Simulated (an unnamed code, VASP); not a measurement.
# Two plane-wave programs on Cd3I2

```
Cd I
1.0
     5.88590    0.00000    0.00000
    -2.94295    5.09734    0.00000
     0.00000    0.00000    9.14941
Cd I
3 2
Direct
  0.16128 0.32257 0.00000
  0.16128 0.83872 0.00000
  0.67743 0.83872 0.00000
  0.33333 0.66667 0.28038
  0.33333 0.66667 0.71962
```

Alike in both runs: functional PBE; k mesh 3 × 3 × 4; occupations gaussian, width 0.1 eV; no spin polarisation.

The unnamed code relaxed the structure, and its values are those at the end. VASP's run is a single point on that final structure, the one shown.

|  | VASP | unnamed code |
| --- | --- | --- |
| version | VASP 6.6.1 | unnamed code |
| potentials or method | VASP PAW PBE potentials, release 64 (Cd, I) | scalar-relativistic, plane waves, PAW |
| plane-wave cutoff (eV) | 520 | 420 |
| valence electrons in the cell | 50 | 94 |

VASP gave:

```
gap on the k mesh at the Fermi level (eV) : none
pressure (GPa)                            : 0.1
rms of the force components (eV/Å)        : 0.019
```

Question: Estimate the unnamed code's values.

Answer: gap on the k mesh at the Fermi level (eV): none; pressure (GPa): 0.0; rms of the force components (eV/Å): 0.016.

A gap of «none» marks a metal or a gap that the smearing closes. VASP's potentials hold 50 valence electrons a cell and the unnamed code's 94, so a difference there can come from the potentials and not from the codes.

The k mesh is coarse, so the values compare programs but aren't converged. Neither program's run includes spin-orbit coupling.

Time and hardware:

- unnamed code: 105 s of wall time on 1 thread of an Intel Xeon 6975P-C (Granite Rapids), started by `dft run input.yaml --threads 1 --pin off --max-ram 2560MiB --backend cpu --events-out ev --progress --plain --runs-dir out`.

Each run was timed once on a host shared with other jobs, which can slow it. The unnamed code's time covers its whole relaxation, of 20 steps. The unnamed code was a development build.
